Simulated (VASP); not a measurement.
The system is In2As.

```
In As
1.0
     0.00000    3.26013    3.26013
     3.26013    0.00000    3.26013
     3.26013    3.26013    0.00000
In As
2 1
Direct
  0.25000 0.25000 0.25000
  0.50000 0.50000 0.50000
  0.00000 0.00000 0.00000
```

The cell was generated, and may not be a known phase.

```yaml
Program: VASP 6.6.1
Task: relaxation of cell and atoms
Functional: PBE
Potentials_or_basis: VASP PAW PBE potentials, release 64 (In_d, As)
Cutoff: 500 eV
k_mesh: 4 × 4 × 4
Occupations: gaussian, width 0.1 eV
Spin: no spin polarisation
```

At the start: pressure 14.0 GPa; volume 23.10 Å³/atom.

Question: Where does the relaxation end?

Answer: Over 3 steps the energy falls by 212.1 meV/atom and the volume is 28.89 Å³/atom (+25.1 %); space group F-43m (No. 216, to 0.1 Å) before and after.

The path:
```
step  energy change (eV)  largest force (eV/Å)  pressure (GPa)  volume (Å³)
   1              0.0000                0.0000           13.99        69.30
   2             -0.6078                0.0000           -1.81        91.56
   3             -0.6363                0.0000            0.05        86.67
```

Final structure:
```cif
data_structure
_symmetry_space_group_name_H-M 'P 1'
_symmetry_Int_Tables_number 1
_cell_length_a 4.9674
_cell_length_b 4.9674
_cell_length_c 4.9674
_cell_angle_alpha 60.000
_cell_angle_beta 60.000
_cell_angle_gamma 60.000
_cell_volume 86.67
loop_
_atom_site_label
_atom_site_type_symbol
_atom_site_fract_x
_atom_site_fract_y
_atom_site_fract_z
_atom_site_occupancy
In1 In 0.25000 0.25000 0.25000 1
In2 In 0.50000 0.50000 0.50000 1
As1 As 0.00000 0.00000 0.00000 1
```

Caveat: the k points lie up to 0.39 Å⁻¹ apart in the final cell, too coarse for converged energies and pressures of a metal; the volume moved by over 15 % at a fixed basis, so the end points are rough.

Time and hardware: the PBE cell relaxation behind this (3 atoms in its input) took 40 s of wall time on one MPI rank of Intel Xeon 8481C. The command was `mpirun -np 1 vasp_std > vasp.out`. The host was shared with other jobs.
